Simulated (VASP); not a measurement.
# Al2Cu (Cmmm) in VASP: single point with r2SCAN

Aim: the single point of Al2Cu with r2SCAN.

Everything below comes from runs of VASP 6.6.1. Logs are shortened: lines on timing, memory, paths and dates and some standing lists are left out, and cuts for length are marked.

### Step 1. The cell of the first run

The structure is orthorhombic, space group Cmmm (No. 65). Conventional cell: a = 5.703 Å, b = 8.176 Å, c = 4.088 Å, α = 90.00°, β = 90.00°, γ = 90.00°. Within 3.3 Å of Al (site symmetry mmm) lie 4 Cu at 2.50 Å and 6 Al at 2.85 to 2.93 Å. Al (site symmetry mmm) has 4 Cu at 2.48 Å and 6 Al at 2.85 to 2.86 Å within 3.3 Å. Within 3.2 Å of Al (site symmetry m2m) lie 4 Cu at 2.44 to 2.54 Å and 6 Al at 2.85 to 2.93 Å. Within 3.2 Å of Cu (site symmetry 2mm) lie 8 Al at 2.44 to 2.54 Å and 2 Cu at 2.82 to 2.88 Å.

### Step 2. Single point, r2SCAN (atoms displaced along a vibrational mode)

POSCAR

```
Al2Cu
1.0
    4.0880282815      0.0000000000      0.0000000000
    0.0000000000      4.0880282815      2.8513253939
    0.0000000000     -4.0880282815      2.8513253939
Al Cu
4 2
Direct
    0.5000000000      0.7500000000      0.7500000000
    0.5000000000      0.2500000000      0.2500000000
    0.0000000000      0.4938845824      0.0061154176
    0.0000000000      0.0061154176      0.4938845824
    0.0000000000      0.4976272514      0.4976272514
    0.0000000000      0.0023727486      0.0023727486
```

INCAR.step1

```
PREC = Accurate
ENCUT = 520
ISMEAR = 0
SIGMA = 0.15
LREAL = False
LASPH = True
NELM = 80
NBANDS = 26
GGA = PE
ALGO = Normal
EDIFF = 1E-4
LWAVE = True
LCHARG = False
```

INCAR.step2

```
PREC = Accurate
ENCUT = 520
EDIFF = 1E-6
ISMEAR = 0
SIGMA = 0.15
LREAL = False
LASPH = True
NELM = 80
ALGO = Normal
ISIF = 2
LWAVE = False
LCHARG = False
METAGGA = R2SCAN
LMIXTAU = True
NBANDS = 26
ISTART = 1
```

KPOINTS

```
Automatic mesh
0
Gamma
  12 10 10
```

Potentials or basis: VASP PAW PBE potentials, release 64 (Al, Cu).

The run is started by

```sh
$ cat potpaw_PBE.64/Al/POTCAR potpaw_PBE.64/Cu/POTCAR > POTCAR
$ cp INCAR.step1 INCAR
$ mpirun -np 1 vasp_std > vasp.out
$ cp INCAR.step2 INCAR
$ mpirun -np 1 vasp_std > vasp.out
```

OUTCAR:

```text
PREC = Accurate
   ENCUT = 520
   EDIFF = 1E-6
   ISMEAR = 0
   LREAL = False
   LASPH = True
   NELM = 80
   ISIF = 2
   METAGGA = R2SCAN
   ISTART = 1

 ion  position               nearest neighbor table
   1  0.500  0.750  0.750-   5 2.50   6 2.50   5 2.50   6 2.50   2 2.85   2 2.85   3 2.93   4 2.93
                             4 2.93   3 2.93
   2  0.500  0.250  0.250-   5 2.48   6 2.48   5 2.48   6 2.48   1 2.85   1 2.85   3 2.86   4 2.86
                             4 2.86   3 2.86
   3  0.000  0.494  0.006-   5 2.44   6 2.44   6 2.54   5 2.54   4 2.85   4 2.85   2 2.86   2 2.86
                             1 2.93   1 2.93
   4  0.000  0.006  0.494-   5 2.44   6 2.44   6 2.54   5 2.54   3 2.85   3 2.85   2 2.86   2 2.86
                             1 2.93   1 2.93
   5  0.000  0.498  0.498-   3 2.44   4 2.44   2 2.48   2 2.48   1 2.50   1 2.50   4 2.54   3 2.54

   6  0.000  0.002  0.002-   3 2.44   4 2.44   2 2.48   2 2.48   1 2.50   1 2.50   4 2.54   3 2.54

  LATTYP: Found a base centered orthorhombic cell.
 ALAT       =     5.7026507878
 B/A-ratio  =     1.4337291318
 C/A-ratio  =     0.7168645659

  Lattice vectors:

 A1 = (   0.0000000000,   4.0880282815,   2.8513253939)
 A2 = (   0.0000000000,  -4.0880282815,   2.8513253939)
 A3 = (   4.0880282815,   0.0000000000,   0.0000000000)

Analysis of symmetry for initial positions (statically):
=====================================================================
 Subroutine PRICEL returns:
 Original cell was already a primitive cell.

 Routine SETGRP: Setting up the symmetry group for a
 base centered orthorhombic supercell.

 Subroutine GETGRP returns: Found  8 space group operations
 (whereof  4 operations were pure point group operations)
 out of a pool of  8 trial point group operations.

The static configuration has the point symmetry C_2v.
 The point group associated with its full space group is D_2h.

Analysis of symmetry for dynamics (positions and initial velocities):
=====================================================================
 Subroutine PRICEL returns:
 Original cell was already a primitive cell.

 Routine SETGRP: Setting up the symmetry group for a
 base centered orthorhombic supercell.

 Subroutine GETGRP returns: Found  8 space group operations
 (whereof  4 operations were pure point group operations)
 out of a pool of  8 trial point group operations.

The dynamic configuration has the point symmetry C_2v.
 The point group associated with its full space group is D_2h.

 Subroutine INISYM returns: Found  8 space group operations
 (whereof  4 operations are pure point group operations),
 and found     1 'primitive' translations

----------------------------------------------------------------------------------------

                                     Primitive cell

  volume of cell :      95.3026

  direct lattice vectors                    reciprocal lattice vectors
     4.088028281  0.000000000  0.000000000     0.244616703  0.000000000  0.000000000
     0.000000000  4.088028281  2.851325394     0.000000000  0.122308352  0.175357047
     0.000000000 -4.088028281  2.851325394     0.000000000 -0.122308352  0.175357047

  length of vectors
     4.088028281  4.984178140  4.984178140     0.244616703  0.213797630  0.213797630

  position of ions in fractional coordinates (direct lattice)
     0.500000000  0.750000000  0.750000000
     0.500000000  0.250000000  0.250000000
     0.000000000  0.493884582  0.006115418
     0.000000000  0.006115418  0.493884582
     0.000000000  0.497627251  0.497627251
     0.000000000  0.002372749  0.002372749

  ion indices of the primitive-cell ions
   primitive index   ion index
                 1           1
                 2           2
                 3           3
                 4           4
                 5           5
                 6           6

----------------------------------------------------------------------------------------

 KPOINTS: Automatic mesh

Automatic generation of k-mesh.
 Grid dimensions read from file:
 generate k-points for:   12   10   10

 Generating k-lattice:

  Cartesian coordinates                     Fractional coordinates (reciprocal lattice)
     0.020384725  0.000000000  0.000000000     0.083333333  0.000000000  0.000000000
     0.000000000  0.012230835  0.017535705     0.000000000  0.100000000  0.000000000
     0.000000000 -0.012230835  0.017535705     0.000000000  0.000000000  0.100000000

  Length of vectors
     0.020384725  0.021379763  0.021379763

  Shift w.r.t. Gamma in fractional coordinates (k-lattice)
     0.000000000  0.000000000  0.000000000

 Subroutine IBZKPT returns following result:
 ===========================================

 Found    217 irreducible k-points:

 Following reciprocal coordinates:
            Coordinates               Weight
  0.000000  0.000000  0.000000      1.000000
  0.083333  0.000000  0.000000      2.000000
  0.166667  0.000000  0.000000      2.000000
  0.250000  0.000000  0.000000      2.000000
  0.333333  0.000000  0.000000      2.000000
  0.416667  0.000000  0.000000      2.000000
[... 16 lines left out ...]
  0.083333  0.300000  0.000000      8.000000
  0.166667  0.300000  0.000000      8.000000
 [... further k-points ...]
   k-points           NKPTS =    217   k-points in BZ     NKDIM =    217   number of bands    NBANDS=     26
   number of dos      NEDOS =    301   number of ions     NIONS =      6
   total plane-waves  NPLWV =  48000
   dimension x,y,z NGX =    30 NGY =   40 NGZ =   40
   dimension x,y,z NGXF=    60 NGYF=   80 NGZF=   80
   ions per type =               4   2
   NGX,Y,Z   is equivalent  to a cutoff of  12.20, 13.34, 13.34 a.u.
   NGXF,Y,Z  is equivalent  to a cutoff of  24.40, 26.68, 26.68 a.u.
 SYSTEM =  unknown system
   PREC   = accura    normal or accurate (medium, high low for compatibility)
   ISTART =      1    job   : 0-new  1-cont  2-samecut
   ICHARG =      0    charge: 1-file 2-atom 10-const
   ISPIN  =      1    spin polarized calculation?
   LNONCOLLINEAR =      F non collinear calculations
   LSORBIT =      F    spin-orbit coupling
   LASPH  =      T    aspherical Exc in radial PAW
   ENCUT  =  520.0 eV  38.22 Ry    6.18 a.u.   7.60  9.27  9.27*2*pi/ulx,y,z
   NELM   =     80;   NELMIN=  2; NELMDL=  0     # of ELM steps
   EDIFF  = 0.1E-05   stopping-criterion for ELM
   LREAL  =      F    real-space projection
   EDIFFG = 0.1E-04   stopping-criterion for IOM
   NSW    =      0    number of steps for IOM
   IBRION =     -1    ionic relax: 0-MD 1-quasi-New 2-CG
   NFREE  =      0    steps in history (QN), initial steepest desc. (CG)
   ISIF   =      2    stress and relaxation
   ISYM   =      2    0-nonsym 1-usesym 2-fastsym
   POTIM  = 0.5000    time-step for ionic-motion
   TEBEG  =    0.0;   TEEND  =   0.0 temperature during run
   PSTRESS=    0.0 pullay stress
   NELECT =      34.0000    total number of electrons
   NUPDOWN=      -1.0000    fix difference up-down
   EMIN   =  10.00;   EMAX   =-10.00  energy-range for DOS
   EFERMI =   0.00;   METHOD = LEGACY
   ISMEAR =     0;   SIGMA  =   0.15  broadening in eV -4-tet -1-fermi 0-gaus
   EFERMI_NEDOS =   21; number of points for ismear=-14 and -15
   IALGO  =     38    algorithm
   IMIX   =      4    mixing-type and parameters
     AMIX     =   0.40;   BMIX     =  1.00
     AMIX_MAG =   1.60;   BMIX_MAG =  1.00
  volume/ion in A,a.u.               =      15.88       107.19
  Fermi-wavevector in a.u.,A,eV,Ry     =   1.161091  2.194144 18.342456  1.348132
  Thomas-Fermi vector in A             =   2.297667
   LORBIT       =      0    0 simple, 1 ext, 2 COOP (PROOUT), +10 PAW based schemes
   METAGGA = R2SCAN    functional components
   LHFCALC =     F    Hartree Fock is set to
   AEXX    =    0.0000 exact exchange contribution
   IVDW    =     0    specifies the selected vdW correction
   LEPSILON=     F    determine dielectric tensor
   LRPA    =     F    only Hartree local field effects (RPA)
 non-spin polarized calculation
 Gauss-broadening in eV      SIGMA  =   0.15
  energy-cutoff  :      520.00
  volume of cell :       95.30
 maximum number of plane-waves:      2616
   NGX = 15   NGY = 19   NGZ = 19

 number of electron      33.9999993 magnetization

 Free energy of the ion-electron system (eV)
  ---------------------------------------------------
  ext. energy  EPLUGINS =         0.00000000
  ---------------------------------------------------
  free energy    TOTEN  =       -48.80079163 eV

  energy without entropy =      -48.78330895  energy(sigma->0) =      -48.79205029

 E-fermi :   7.3211     XC(G=0): -11.2148

 val. band max:        7.3141077570   @ k =   0.0000   0.5000   0.1000
 cond. band min:       7.3214212993   @ k =   0.0000   0.4000   0.1000
 fundamental gap:      0.0073135424
 Fermi energy:         7.3211484904

 k-point     1 :       0.0000    0.0000    0.0000
  band No.  band energies     occupation
      1      -3.9384      2.00000
      2       1.1283      2.00000
      3       1.6049      2.00000
      4       1.8242      2.00000
      5       2.0285      2.00000
      6       2.0480      2.00000
[... 18 lines left out ...]
     25      13.9656      0.00000
     26      13.9668      0.00000

 k-point     2 :       0.0833    0.0000    0.0000
  band No.  band energies     occupation
      1      -3.8759      2.00000
      2       1.1490      2.00000
      3       1.5678      2.00000
      4       1.8672      2.00000
      5       1.8804      2.00000
      6       2.0785      2.00000
[... 18 lines left out ...]
     25      13.4840      0.00000
     26      13.9533      0.00000

 k-point     3 :       0.1667    0.0000    0.0000
  band No.  band energies     occupation
      1      -3.6900      2.00000
      2       1.2067      2.00000
      3       1.3870      2.00000
      4       1.7189      2.00000
      5       2.0441      2.00000
      6       2.0442      2.00000
[... 572 lines left out ...]
 k-point    23 :       0.0833    0.3000    0.0000
  band No.  band energies     occupation
      1      -3.2353      2.00000
      2      -0.5411      2.00000
      3       1.3117      2.00000
      4       1.5966      2.00000
      5       2.1585      2.00000
      6       2.1979      2.00000
[... 18 lines left out ...]
     25      13.4423      0.00000
     26      14.1390      0.00000

 k-point    24 :       0.1667    0.3000    0.0000
  band No.  band energies     occupation
      1      -3.0504      2.00000
      2      -0.3733      2.00000
      3       1.3782      2.00000
      4       1.5283      2.00000
      5       2.0950      2.00000
      6       2.1585      2.00000
[... 18 lines left out ...]
     25      12.9742      0.00000
     26      14.7324      0.00000

 [... further k-points ...]

------------------------ aborting loop because EDIFF is reached ----------------------------------------

  FORCE on cell =-STRESS in cart. coord.  units (eV):
  Direction    XX          YY          ZZ          XY          YZ          ZX
  --------------------------------------------------------------------------------------
  -------------------------------------------------------------------------------------
  Total        0.2702251      0.1396336     -0.2542608      0.0000000      0.0000000      0.0000000
  in kB        4.5428839      2.3474470     -4.2745010      0.0000000      0.0000000      0.0000000
  external PRESSURE =       0.8719433 kB  Pullay stress =       0.0000000 kB

 VOLUME and BASIS-vectors are now :
 -----------------------------------------------------------------------------
  energy-cutoff  :      520.00
  volume of cell :       95.30
      direct lattice vectors                 reciprocal lattice vectors
     4.088028281  0.000000000  0.000000000     0.244616703  0.000000000  0.000000000
     0.000000000  4.088028281  2.851325394     0.000000000  0.122308352  0.175357047
     0.000000000 -4.088028281  2.851325394     0.000000000 -0.122308352  0.175357047

 POSITION                                       TOTAL-FORCE (eV/Angst)
 -----------------------------------------------------------------------------------
      2.04401      0.00000      4.27699         0.000000      0.000000      0.000000
      2.04401      0.00000      1.42566         0.000000      0.000000      0.000000
      0.00000      1.99401      1.42566         0.000000      0.638194      0.000000
      0.00000     -1.99401      1.42566         0.000000     -0.638194      0.000000
      0.00000      0.00000      2.83779         0.000000      0.000000      0.406240
      0.00000      0.00000      0.01353         0.000000      0.000000     -0.406240
 -----------------------------------------------------------------------------------
    total drift:                                0.000000     -0.000000     -0.000000

  FREE ENERGIE OF THE ION-ELECTRON SYSTEM (eV)
  ---------------------------------------------------
  free  energy   TOTEN  =       -48.8007916276 eV

  energy  without entropy=      -48.7833089493  energy(sigma->0) =      -48.79205029
```

Run time: 14 min. Hardware: 1 thread of Intel Xeon 6975P-C (Granite Rapids), shared host; peak memory 0.54 GiB.

Results:

```yaml
Free_energy: -48.8008 eV
Pressure: 0.1 GPa
Largest_force: 0.638 eV/Å
Band_gap_on_the_k_mesh: zero (bands 17 and 18 overlap by 3.62 eV)
```

Forces in eV/Å, atoms in the order of the input:
```
Al   0.000  0.000  0.000
Al   0.000  0.000  0.000
Al   0.000  0.638  0.000
Al   0.000 -0.638  0.000
Cu   0.000  0.000  0.406
Cu   0.000  0.000 -0.406
```

Levels at points of the mesh, in eV from the Fermi level:
```csv
k point,band 15,band 16,band 17,band 18,band 19,band 20
"(0.00, 0.00, 0.00)",-2.66,-2.59,-1.72,0.05,0.99,3.97
"(0.50, 0.00, 0.00)",-2.50,-1.26,-0.96,-0.83,0.17,0.17
"(0.00, 0.50, 0.00)",-0.52,-0.36,0.51,0.52,1.48,1.54
"(0.50, 0.50, 0.00)",-2.33,-2.25,-0.84,-0.75,2.40,2.47
"(0.00, 0.50, 0.50)",-1.28,1.61,1.91,2.12,2.63,2.75
"(0.50, 0.50, 0.50)",-3.31,-2.59,-2.59,-1.72,3.97,4.13
```

Caveat: the cell differs from its parent crystal (atoms displaced along a vibrational mode); the PAW data sets were made with another functional, which shifts forces and pressure a little.
